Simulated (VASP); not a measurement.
Runs of VASP 6.6.1 on BAs. Symmetry: F-43m, No. 216, cubic system. The conventional cell has a = 4.784 Å, b = 4.784 Å, c = 4.784 Å, α = 90.00°, β = 90.00°, γ = 90.00°. Within 2.7 Å of B (site symmetry -43m) lie 4 As at 2.07 Å. As (site symmetry -43m) has 4 B at 2.07 Å within 2.7 Å. 

```tsv
level	k mesh	cutoff (eV)	smearing	grid for exact exchange (PRECFOCK)	share of exact exchange	screening parameter	gap on the mesh (eV)	pressure (GPa)
PBE-based screened hybrid with 50 % exact exchange	4 × 4 × 4	420	gaussian 0.01 eV	Normal	0.5	0.2078 1/Å	2.88	(a)
PBE-based global hybrid with 100 % exact exchange	4 × 4 × 4	420	gaussian 0.01 eV	Normal	1	-	7.65	-12.1
PBE	6 × 6 × 6	500	methfessel-paxton 0.05 eV	-	-	-	1.28	2.9
PBE	6 × 6 × 6	500	methfessel-paxton 0.001 eV	-	-	-	1.28	2.9
PBE	6 × 6 × 6	500	gaussian 0.01 eV	-	-	-	1.28	2.9
```

Alike in all rows: task single point; potentials or basis VASP PAW PBE potentials, release 64 (B, As); no spin polarisation; cell as given.

Fill in the values left out.

(a) -4.4.

Caveats: some runs use coarse meshes; the PAW data sets were made with another functional, which shifts forces and pressure a little (at least some runs).

A k mesh can miss the band edges, and the runs leave out spin-orbit coupling on As.

Run times: 5 timed runs behind this (inputs of 2 atoms) took 3.5 to 45 s of wall time each (median 14 s), on one MPI rank of Intel Xeon 8481C. Launch command: `mpirun -np 1 vasp_std > vasp.out`. The hosts were shared with other jobs.
